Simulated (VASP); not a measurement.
# Hf (Im-3m) in VASP: a series of runs, part 2 of 2

VASP 6.6.1. The steps go on from the part before.

## 3. Single point, PBEsol (20.41 Å³/atom)

This run uses another cell than the first one, of 20.41 Å³/atom.

File INCAR:

```
SYSTEM = Hf
PREC = Accurate
ENCUT = 500
EDIFF = 1E-6
ISMEAR = 0
SIGMA = 0.05
LREAL = .FALSE.
LASPH = .TRUE.
NELM = 120
ALGO = Normal
ISIF = 2
LWAVE = .FALSE.
LCHARG = .TRUE.
GGA = PS
LELF = .TRUE.
LVHAR = .TRUE.
NBANDS = 11
GGA_COMPAT = .FALSE.
```

File KPOINTS:

```
Automatic mesh
0
G
  18 18 18
  0 0 0
```

File POSCAR:

```
Hf
1.0
   -1.7217163353      1.7217163353      1.7217163353
    1.7217163353     -1.7217163353      1.7217163353
    1.7217163353      1.7217163353     -1.7217163353
Hf
1
Direct
    0.0000000000      0.0000000000      0.0000000000
```

Potentials or basis: VASP PAW PBE potentials, release 64 (Hf_pv).

Run with:

```
$ cat potpaw_PBE.64/Hf_pv/POTCAR > POTCAR
$ mpirun -np 1 vasp_std > vasp.out
```

OUTCAR:

```text
SYSTEM = Hf
   PREC = Accurate
   ENCUT = 500
   EDIFF = 1E-6
   ISMEAR = 0
   LREAL = .FALSE.
   LASPH = .TRUE.
   NELM = 120
   ISIF = 2
   GGA = PS

 ion  position               nearest neighbor table
   1  0.000  0.000  0.000-

  LATTYP: Found a body centered cubic cell.
 ALAT       =     3.4434326706

  Lattice vectors:

 A1 = (  -1.7217163353,   1.7217163353,   1.7217163353)
 A2 = (   1.7217163353,  -1.7217163353,   1.7217163353)
 A3 = (   1.7217163353,   1.7217163353,  -1.7217163353)

Analysis of symmetry for initial positions (statically):
=====================================================================
 Subroutine PRICEL returns:
 Original cell was already a primitive cell.

 Routine SETGRP: Setting up the symmetry group for a
 body centered cubic supercell.

 Subroutine GETGRP returns: Found 48 space group operations
 (whereof 48 operations were pure point group operations)
 out of a pool of 48 trial point group operations.

The static configuration has the point symmetry O_h .

Analysis of symmetry for dynamics (positions and initial velocities):
=====================================================================
 Subroutine PRICEL returns:
 Original cell was already a primitive cell.

 Routine SETGRP: Setting up the symmetry group for a
 body centered cubic supercell.

 Subroutine GETGRP returns: Found 48 space group operations
 (whereof 48 operations were pure point group operations)
 out of a pool of 48 trial point group operations.

The dynamic configuration has the point symmetry O_h .

 Subroutine INISYM returns: Found 48 space group operations
 (whereof 48 operations are pure point group operations),
 and found     1 'primitive' translations

----------------------------------------------------------------------------------------

                                     Primitive cell

  volume of cell :      20.4148

  direct lattice vectors                    reciprocal lattice vectors
    -1.721716335  1.721716335  1.721716335     0.000000000  0.290407885  0.290407885
     1.721716335 -1.721716335  1.721716335     0.290407885  0.000000000  0.290407885
     1.721716335  1.721716335 -1.721716335     0.290407885  0.290407885  0.000000000

  length of vectors
     2.982100169  2.982100169  2.982100169     0.410698770  0.410698770  0.410698770

  position of ions in fractional coordinates (direct lattice)
     0.000000000  0.000000000  0.000000000

  ion indices of the primitive-cell ions
   primitive index   ion index
                 1           1

----------------------------------------------------------------------------------------

 KPOINTS: Automatic mesh

Automatic generation of k-mesh.
 Grid dimensions read from file:
 generate k-points for:   18   18   18

 Generating k-lattice:

  Cartesian coordinates                     Fractional coordinates (reciprocal lattice)
     0.000000000  0.016133771  0.016133771     0.055555556  0.000000000  0.000000000
     0.016133771  0.000000000  0.016133771     0.000000000  0.055555556  0.000000000
     0.016133771  0.016133771  0.000000000     0.000000000  0.000000000  0.055555556

  Length of vectors
     0.022816598  0.022816598  0.022816598

  Shift w.r.t. Gamma in fractional coordinates (k-lattice)
     0.000000000  0.000000000  0.000000000

 Subroutine IBZKPT returns following result:
 ===========================================

 Found    195 irreducible k-points:

 Following reciprocal coordinates:
            Coordinates               Weight
  0.000000  0.000000  0.000000      1.000000
  0.055556  0.000000  0.000000     12.000000
  0.111111  0.000000  0.000000     12.000000
  0.166667  0.000000  0.000000     12.000000
  0.222222  0.000000  0.000000     12.000000
  0.277778  0.000000  0.000000     12.000000
[... 16 lines left out ...]
  0.333333  0.111111  0.000000     48.000000
  0.388889  0.111111  0.000000     48.000000
 [... further k-points ...]
   k-points           NKPTS =    195   k-points in BZ     NKDIM =    195   number of bands    NBANDS=     11
   number of dos      NEDOS =    301   number of ions     NIONS =      1
   total plane-waves  NPLWV =  13824
   dimension x,y,z NGX =    24 NGY =   24 NGZ =   24
   dimension x,y,z NGXF=    48 NGYF=   48 NGZF=   48
   ions per type =               1
   NGX,Y,Z   is equivalent  to a cutoff of  13.38, 13.38, 13.38 a.u.
   NGXF,Y,Z  is equivalent  to a cutoff of  26.76, 26.76, 26.76 a.u.
 SYSTEM =  Hf
   PREC   = accura    normal or accurate (medium, high low for compatibility)
   ISTART =      0    job   : 0-new  1-cont  2-samecut
   ICHARG =      2    charge: 1-file 2-atom 10-const
   ISPIN  =      1    spin polarized calculation?
   LNONCOLLINEAR =      F non collinear calculations
   LSORBIT =      F    spin-orbit coupling
   LASPH  =      T    aspherical Exc in radial PAW
   ENCUT  =  500.0 eV  36.75 Ry    6.06 a.u.   5.44  5.44  5.44*2*pi/ulx,y,z
   NELM   =    120;   NELMIN=  2; NELMDL= -5     # of ELM steps
   EDIFF  = 0.1E-05   stopping-criterion for ELM
   LREAL  =      F    real-space projection
   EDIFFG = 0.1E-04   stopping-criterion for IOM
   NSW    =      0    number of steps for IOM
   IBRION =     -1    ionic relax: 0-MD 1-quasi-New 2-CG
   NFREE  =      0    steps in history (QN), initial steepest desc. (CG)
   ISIF   =      2    stress and relaxation
   ISYM   =      2    0-nonsym 1-usesym 2-fastsym
   POTIM  = 0.5000    time-step for ionic-motion
   TEBEG  =    0.0;   TEEND  =   0.0 temperature during run
   PSTRESS=    0.0 pullay stress
   NELECT =      10.0000    total number of electrons
   NUPDOWN=      -1.0000    fix difference up-down
   EMIN   =  10.00;   EMAX   =-10.00  energy-range for DOS
   EFERMI =   0.00;   METHOD = LEGACY
   ISMEAR =     0;   SIGMA  =   0.05  broadening in eV -4-tet -1-fermi 0-gaus
   EFERMI_NEDOS =   21; number of points for ismear=-14 and -15
   IALGO  =     38    algorithm
   IMIX   =      4    mixing-type and parameters
     AMIX     =   0.40;   BMIX     =  1.00
     AMIX_MAG =   1.60;   BMIX_MAG =  1.00
  volume/ion in A,a.u.               =      20.41       137.77
  Fermi-wavevector in a.u.,A,eV,Ry     =   1.290506  2.438702 22.659207  1.665405
  Thomas-Fermi vector in A             =   2.422333
   LORBIT       =      0    0 simple, 1 ext, 2 COOP (PROOUT), +10 PAW based schemes
   GGA     = PS    functional components
   LHFCALC =     F    Hartree Fock is set to
   AEXX    =    0.0000 exact exchange contribution
   IVDW    =     0    specifies the selected vdW correction
   LEPSILON=     F    determine dielectric tensor
   LRPA    =     F    only Hartree local field effects (RPA)
 non-spin polarized calculation
 Gauss-broadening in eV      SIGMA  =   0.05
  energy-cutoff  :      500.00
  volume of cell :       20.41
 maximum number of plane-waves:       537
 NGX is ok and might be reduce to    24

 number of electron      10.0000001 magnetization

 Free energy of the ion-electron system (eV)
  ---------------------------------------------------
  ext. energy  EPLUGINS =         0.00000000
  ---------------------------------------------------
  free energy    TOTEN  =       -10.32378891 eV

  energy without entropy =      -10.32129447  energy(sigma->0) =      -10.32254169

 E-fermi :   5.0342     XC(G=0): -11.8153

 val. band max:        5.0328583187   @ k =   0.3333   0.2222   0.1111
 cond. band min:       5.0433828464   @ k =  -0.4444   0.5000   0.1111
 fundamental gap:      0.0105245277
 Fermi energy:         5.0341845630

 k-point     1 :       0.0000    0.0000    0.0000
  band No.  band energies     occupation
      1     -24.3745      2.00000
      2     -24.3745      2.00000
      3     -24.3745      2.00000
      4      -2.2863      2.00000
      5       6.6216      0.00000
      6       6.6216      0.00000
      7       6.6216      0.00000
      8       9.6900      0.00000
      9       9.6900      0.00000
     10      18.6283      0.00000
     11      18.8112      0.00000
[... 309 lines left out ...]
 k-point    24 :       0.3889    0.1111    0.0000
  band No.  band energies     occupation
      1     -25.4194      2.00000
      2     -24.7612      2.00000
      3     -24.4313      2.00000
      4       1.7193      2.00000
      5       4.4529      2.00000
      6       5.8510      0.00000
      7       9.4134      0.00000
      8      10.7363      0.00000
      9      13.4334      0.00000
     10      16.1414      0.00000
     11      17.1146      0.00000

 [... further k-points ...]

------------------------ aborting loop because EDIFF is reached ----------------------------------------

  FORCE on cell =-STRESS in cart. coord.  units (eV):
  Direction    XX          YY          ZZ          XY          YZ          ZX
  --------------------------------------------------------------------------------------
  -------------------------------------------------------------------------------------
  Total        0.5625366      0.5625366      0.5625366      0.0000000      0.0000000     -0.0000000
  in kB       44.1485657     44.1485657     44.1485657      0.0000000      0.0000000     -0.0000000
  external PRESSURE =      44.1485657 kB  Pullay stress =       0.0000000 kB

 VOLUME and BASIS-vectors are now :
 -----------------------------------------------------------------------------
  energy-cutoff  :      500.00
  volume of cell :       20.41
      direct lattice vectors                 reciprocal lattice vectors
    -1.721716335  1.721716335  1.721716335     0.000000000  0.290407885  0.290407885
     1.721716335 -1.721716335  1.721716335     0.290407885  0.000000000  0.290407885
     1.721716335  1.721716335 -1.721716335     0.290407885  0.290407885  0.000000000

 POSITION                                       TOTAL-FORCE (eV/Angst)
 -----------------------------------------------------------------------------------
      0.00000      0.00000      0.00000        -0.000000      0.000000      0.000000
 -----------------------------------------------------------------------------------
    total drift:                                0.000000      0.000000     -0.000000

  FREE ENERGIE OF THE ION-ELECTRON SYSTEM (eV)
  ---------------------------------------------------
  free  energy   TOTEN  =       -10.3237889119 eV

  energy  without entropy=      -10.3212944651  energy(sigma->0) =      -10.32254169
```

Run time: 29 s. Hardware: 1 thread of Intel Xeon 8481C, shared host; peak memory 0.17 GiB.

Results:

```
Free energy            : -10.3238 eV
Pressure               : 4.4 GPa
Band gap on the k mesh : zero (bands 5 and 6 overlap by 2.31 eV)
```

Levels at points of the mesh, in eV from the Fermi level:
```csv
k point,band 1,band 2,band 3,band 4,band 5,band 6,band 7,band 8,band 9,band 10
"(0.00, 0.00, 0.00)",-29.41,-29.41,-29.41,-7.32,1.59,1.59,1.59,4.66,4.66,13.59
"(0.50, 0.00, 0.00)",-30.52,-29.76,-29.42,-3.66,-0.67,1.49,4.53,5.64,8.48,10.96
"(0.50, 0.50, 0.50)",-30.18,-30.18,-30.18,-2.98,-2.98,7.51,7.51,7.51,8.01,8.01
```

Caveat: the cell stands under pressure; the PAW data sets were made with another functional, which shifts forces and pressure a little; spin-orbit coupling is left out, which moves the levels of the heavy elements.

## 4. Single point, PBEsol (17.86 Å³/atom)

This run uses another cell than the first one, of 17.86 Å³/atom.

File INCAR:

```
SYSTEM = Hf
PREC     = Accurate       ! precision mode
ENCUT    = 500            ! plane-wave cutoff, eV
EDIFF    = 1E-6           ! SCF threshold, eV
ISMEAR   = 0              ! smearing method
SIGMA    = 0.05           ! smearing width, eV
LREAL    = .FALSE.        ! projectors in reciprocal space
LASPH    = .TRUE.         ! aspherical terms in the spheres
NELM     = 120            ! most SCF steps
ALGO     = Normal         ! electronic algorithm
ISIF     = 2              ! what is computed and relaxed
LWAVE    = .FALSE.        ! write WAVECAR
LCHARG   = .FALSE.        ! write CHGCAR
GGA      = PS             ! functional
NBANDS   = 11             ! bands
GGA_COMPAT= .FALSE.
```

KPOINTS is that of step 3.

File POSCAR:

```
Hf
1.0
   -1.6467624328      1.6467624328      1.6467624328
    1.6467624328     -1.6467624328      1.6467624328
    1.6467624328      1.6467624328     -1.6467624328
Hf
1
Direct
    0.0000000000      0.0000000000      0.0000000000
```

Run with:

```
$ cat potpaw_PBE.64/Hf_pv/POTCAR > POTCAR
$ mpirun -np 1 vasp_std > vasp.out
```

Run time: 29 s. Hardware: 1 thread of Intel Xeon 8481C, shared host; peak memory 0.17 GiB.

Results (log left out):

```
Free energy            : -10.1117 eV
Pressure               : 23.7 GPa
Band gap on the k mesh : zero (bands 5 and 6 overlap by 2.57 eV)
```

Levels at points of the mesh, in eV from the Fermi level:
```csv
k point,band 1,band 2,band 3,band 4,band 5,band 6,band 7,band 8,band 9,band 10
"(0.00, 0.00, 0.00)",-28.89,-28.89,-28.89,-7.69,1.65,1.65,1.65,5.15,5.15,14.04
"(0.50, 0.00, 0.00)",-30.58,-29.41,-28.91,-4.15,-0.99,2.26,5.15,6.40,9.84,11.63
"(0.50, 0.50, 0.50)",-30.03,-30.03,-30.03,-3.69,-3.69,8.65,8.65,8.65,9.33,9.33
```

Caveat: the cell stands under pressure; the PAW data sets were made with another functional, which shifts forces and pressure a little; spin-orbit coupling is left out, which moves the levels of the heavy elements.

## 5. Single point, PBEsol (13.61 Å³/atom)

This run uses another cell than the first one, of 13.61 Å³/atom.

File INCAR:

```
SYSTEM = Hf
  PREC = Accurate
  ENCUT = 500
  EDIFF = 1E-6
  ISMEAR = 0
  SIGMA = 0.05
  LREAL = .False.
  LASPH = .True.
  NELM = 120
  ALGO = Normal
  ISIF = 2
  LWAVE = .False.
  LCHARG = .False.
  GGA = PS
  NBANDS = 11
  GGA_COMPAT = .False.
```

File KPOINTS:

```
regular mesh
0
Gamma
  20 20 20
  0 0 0
```

File POSCAR:

```
Hf
1.0
   -1.5040577563      1.5040577563      1.5040577563
    1.5040577563     -1.5040577563      1.5040577563
    1.5040577563      1.5040577563     -1.5040577563
Hf
1
Direct
    0.0000000000      0.0000000000      0.0000000000
```

Run with:

```
$ cat potpaw_PBE.64/Hf_pv/POTCAR > POTCAR
$ mpirun -np 1 vasp_std > vasp.out
```

It took 15 s on 1 thread of Intel Xeon 8481C, shared host; peak memory 0.16 GiB.

It converged, with:

```yaml
Free_energy: -8.6499 eV
Pressure: 100.4 GPa
Band_gap_on_the_k_mesh: zero (bands 5 and 6 overlap by 2.92 eV)
```

Levels at points of the mesh, in eV from the Fermi level:
| k point | band 2 | band 3 | band 4 | band 5 | band 6 | band 7 | band 8 | band 9 |
| --- | --- | --- | --- | --- | --- | --- | --- | --- |
| (0.00, 0.00, 0.00) | -27.84 | -27.84 | -8.10 | 1.63 | 1.63 | 1.63 | 6.11 | 6.11 |
| (0.50, 0.00, 0.00) | -28.93 | -27.91 | -5.38 | -1.95 | 4.73 | 6.52 | 8.07 | 13.10 |
| (0.50, 0.50, 0.50) | -30.22 | -30.22 | -5.60 | -5.60 | 11.29 | 11.29 | 11.29 | 12.83 |

Caveat: the cell stands under pressure; the PAW data sets were made with another functional, which shifts forces and pressure a little; spin-orbit coupling is left out, which moves the levels of the heavy elements.

## 6. Single point, PBEsol (17.01 Å³/atom)

This run uses another cell than the first one, of 17.01 Å³/atom.

File INCAR:

```
PREC = Accurate
ENCUT = 500
EDIFF = 1E-6
ISMEAR = 0
SIGMA = 0.05
LREAL = F
LASPH = T
NELM = 120
ALGO = Normal
ISIF = 2
LWAVE = F
LCHARG = F
GGA = PS
NBANDS = 11
GGA_COMPAT = F
```

File KPOINTS:

```
regular mesh
0
Gamma
  20 20 20
```

File POSCAR:

```
Hf
1.0
   -1.6201971030      1.6201971030      1.6201971030
    1.6201971030     -1.6201971030      1.6201971030
    1.6201971030      1.6201971030     -1.6201971030
Hf
1
Direct
    0.0000000000      0.0000000000      0.0000000000
```

Potentials or basis: VASP PAW PBE potentials, release 64 (Hf_pv).

Run with:

```
$ cat potpaw_PBE.64/Hf_pv/POTCAR > POTCAR
$ mpirun -np 1 vasp_std > vasp.out
```

OUTCAR:

```text
PREC = Accurate
   ENCUT = 500
   EDIFF = 1E-6
   ISMEAR = 0
   LREAL = F
   LASPH = T
   NELM = 120
   ISIF = 2
   GGA = PS

 ion  position               nearest neighbor table
   1  0.000  0.000  0.000-

  LATTYP: Found a body centered cubic cell.
 ALAT       =     3.2403942060

  Lattice vectors:

 A1 = (  -1.6201971030,   1.6201971030,   1.6201971030)
 A2 = (   1.6201971030,  -1.6201971030,   1.6201971030)
[... 513 lines left out ...]
      9      12.9221      0.00000
     10      20.5740      0.00000
     11      21.4514      0.00000

 [... further k-points ...]

------------------------ aborting loop because EDIFF is reached ----------------------------------------

  FORCE on cell =-STRESS in cart. coord.  units (eV):
  Direction    XX          YY          ZZ          XY          YZ          ZX
  --------------------------------------------------------------------------------------
  -------------------------------------------------------------------------------------
  Total        3.6295091      3.6295091      3.6295091      0.0000000      0.0000000     -0.0000000
  in kB      341.8179986    341.8179986    341.8179986      0.0000000      0.0000000     -0.0000000
  external PRESSURE =     341.8179986 kB  Pullay stress =       0.0000000 kB

 VOLUME and BASIS-vectors are now :
 -----------------------------------------------------------------------------
  energy-cutoff  :      500.00
  volume of cell :       17.01
      direct lattice vectors                 reciprocal lattice vectors
    -1.620197103  1.620197103  1.620197103     0.000000000  0.308604428  0.308604428
     1.620197103 -1.620197103  1.620197103     0.308604428  0.000000000  0.308604428
     1.620197103  1.620197103 -1.620197103     0.308604428  0.308604428  0.000000000

 POSITION                                       TOTAL-FORCE (eV/Angst)
 -----------------------------------------------------------------------------------
      0.00000      0.00000      0.00000        -0.000000      0.000000     -0.000000
 -----------------------------------------------------------------------------------
    total drift:                                0.000000     -0.000000     -0.000000

  FREE ENERGIE OF THE ION-ELECTRON SYSTEM (eV)
  ---------------------------------------------------
  free  energy   TOTEN  =        -9.9591084629 eV

  energy  without entropy=       -9.9575465391  energy(sigma->0) =       -9.95832750
```

Run time: 28 s. Hardware: 1 thread of Intel Xeon 8481C, shared host; peak memory 0.16 GiB.

What came out:

* Free energy: -9.9591 eV
* Pressure: 34.2 GPa
* Band gap on the k mesh: zero (bands 5 and 6 overlap by 2.53 eV)

Caveat: the cell stands under pressure; the PAW data sets were made with another functional, which shifts forces and pressure a little; spin-orbit coupling is left out, which moves the levels of the heavy elements.

## 7. The runs side by side

| cell | k mesh | gap on the mesh (eV) | pressure (GPa) |
| --- | --- | --- | --- |
| a = 2.940 Å, angles 109.5°, 1 atom | 18 × 18 × 18 | none | 10.0 |
| a = 2.982 Å, angles 109.5°, 1 atom | 18 × 18 × 18 | none | 4.4 |
| a = 2.852 Å, angles 109.5°, 1 atom | 18 × 18 × 18 | none | 23.7 |
| a = 2.605 Å, angles 109.5°, 1 atom | 20 × 20 × 20 | none | 100.4 |
| a = 2.806 Å, angles 109.5°, 1 atom | 20 × 20 × 20 | none | 34.2 |

Alike in all rows: task single point; level PBEsol; potentials or basis VASP PAW PBE potentials, release 64 (Hf_pv); no spin polarisation; cutoff (eV) 500; smearing gaussian 0.05 eV.

Caveats: the cell stands under pressure; the PAW data sets were made with another functional, which shifts forces and pressure a little; spin-orbit coupling is left out, which moves the levels of the heavy elements.

Absolute energies hang on the potentials; compare differences alone.

The gap in the log of VASP goes by the Fermi energy; the results here count the filled bands.